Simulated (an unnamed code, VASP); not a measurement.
# One calculation of K2ZrF5, two programs

```
CELL_PARAMETERS angstrom
4.28524 0.00000 0.00000
0.00000 4.28524 0.00000
0.00000 0.00000 10.11736
ATOMIC_POSITIONS crystal
K 0.00000 0.50000 0.85505
K 0.50000 0.00000 0.14495
Zr 0.00000 0.00000 0.50000
F 0.00000 0.50000 0.50539
F 0.50000 0.00000 0.49461
F 0.00000 0.00000 0.29619
F 0.00000 0.00000 0.70381
F 0.50000 0.50000 0.00000
```

Alike in both runs: task single point; functional PBE; k mesh 6 × 6 × 2; occupations gaussian, width 0.2 eV; collinear spin.

|  | VASP | unnamed code |
| --- | --- | --- |
| version | VASP 6.6.1 | unnamed code |
| potentials or method | VASP PAW PBE potentials, release 64 (K_sv, Zr_sv, F) | scalar-relativistic, plane waves, PAW |
| plane-wave cutoff (eV) | 520 | 420 |
| valence electrons in the cell | 65 | 65 |

The unnamed code gave:

```
gap on the k mesh at the Fermi level (eV)                     : none
pressure (GPa)                                                : 0.0
traceless stress, the component that is largest in VASP (GPa) : 0.06
rms of the force components (eV/Å)                            : 0.008
net moment per atom (μB)                                      : 0.10
size of the moment on the site where the two differ most (μB) : 0.36
```

**Question.** Estimate VASP's values.

**Answer.** gap on the k mesh at the Fermi level (eV): none; pressure (GPa): 0.0; traceless stress, the component that is largest in VASP (GPa): 0.14; rms of the force components (eV/Å): 0.023; net moment per atom (μB): 0.11; size of the moment on the site where the two differ most (μB): 0.66.

Site moments also hang on the region over which each program counts them. Atom by atom the forces differ by 0.015 eV/Å (rms over components). A gap of «none» marks a metal or a gap that the smearing closes.

Run times:

- unnamed code: 82 s of wall time on 1 thread of an Intel Xeon at 2.7 GHz, started by `dft run input.yaml --threads 1 --pin off --max-ram 2560MiB --backend cpu --events-out ev --progress --plain --runs-dir out`.

Each time is that of a single run on a shared host, so it is rough. A run may also have computed things that aren't shown. The unnamed code was a development build.
